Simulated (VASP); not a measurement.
Input of a VASP 6.6.1 run:

INCAR

```
PREC = Accurate
ENCUT = 600
EDIFF = 1E-6
ISMEAR = 0
SIGMA = 0.1
LREAL = F
LASPH = T
NELM = 120
ALGO = Normal
ISIF = 2
LWAVE = F
LCHARG = F
NBANDS = 10
GGA_COMPAT = F
```

KPOINTS

```
regular mesh
0
Gamma
  14 14 14
```

File POSCAR:

```
Re
1.0
    0.0000000000      1.9297184811      1.9297184811
    1.9297184811      0.0000000000      1.9297184811
    1.9297184811      1.9297184811      0.0000000000
Re
1
Direct
    0.0000000000      0.0000000000      0.0000000000
```

Potentials or basis: VASP PAW LDA potentials, release 64 (Re).

Command:

```sh
$ cat potpaw_LDA.64/Re/POTCAR > POTCAR
$ mpirun -np 1 vasp_std > vasp.out
```

(1) What does it give for the pressure?

(2) Estimate the band gap on the k mesh.

Answers

(1) 1.6 GPa.

(2) zero (an odd number of electrons rules out a gap without spin polarisation).

Caveat: spin-orbit coupling is left out, which moves the levels of the heavy elements.

Run time: the LDA single point behind this took 10 s (wall time) on one MPI rank of Intel Xeon 8481C. The host was shared, so the time is rough.
